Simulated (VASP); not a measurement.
Write the native input for VASP 6.6.1 that does the following.

* Task: single point
* Functional: PBE
* Potentials or basis: VASP PAW PBE potentials, release 64 (Al)
* Cutoff: 520 eV
* k mesh: 13 × 9 × 1
* Occupations: fermi-dirac, width 0.08 eV
* Spin: no spin polarisation
* Dipole correction: yes
* Further INCAR settings: ALGO = Normal; EDIFF = 1e-06; NBANDS = 12

The structure of Al lies in POSCAR:

```
Al
1.0
    2.8574853682      0.0000000000      0.0000000000
    0.0000000000      4.0410945620      0.0000000000
    0.0000000000      0.0000000000     18.8575000000
Al
3
Direct
    0.0000000000      0.0000000000      0.4245342840
    0.5000000000      0.5000000000      0.4999999959
    0.0000000000      0.0000000000      0.5754657201
```

These files were run (other wordings do the same):

INCAR

```
SYSTEM = Al
PREC = Accurate
ENCUT = 520
EDIFF = 1E-6
ISMEAR = -1
SIGMA = 0.08
LREAL = .FALSE.
LASPH = .TRUE.
NELM = 100
ALGO = Normal
ISIF = 2
LWAVE = .FALSE.
LCHARG = .FALSE.
LDIPOL = .TRUE.
IDIPOL = 3
DIPOL = 0.5 0.5 0.500
GGA = PE
NBANDS = 12
```

KPOINTS

```
Automatic mesh
0
G
  13 9 1
  0 0 0
```

Potentials or basis: VASP PAW PBE potentials, release 64 (Al).

Launch:

```console
$ cat potpaw_PBE.64/Al/POTCAR > POTCAR
$ mpirun -np 1 vasp_std > vasp.out
```

It gave:

```json
{
  "Band gap on the k mesh": "zero (an odd number of electrons rules out a gap without spin polarisation)"
}
```

It took 2.3 min on 1 thread of Intel(R) Xeon(R) Platinum 8259CL CPU @ 2.50GHz (Skylake/Cascade Lake), on a shared host, peak memory 0.31 GiB.
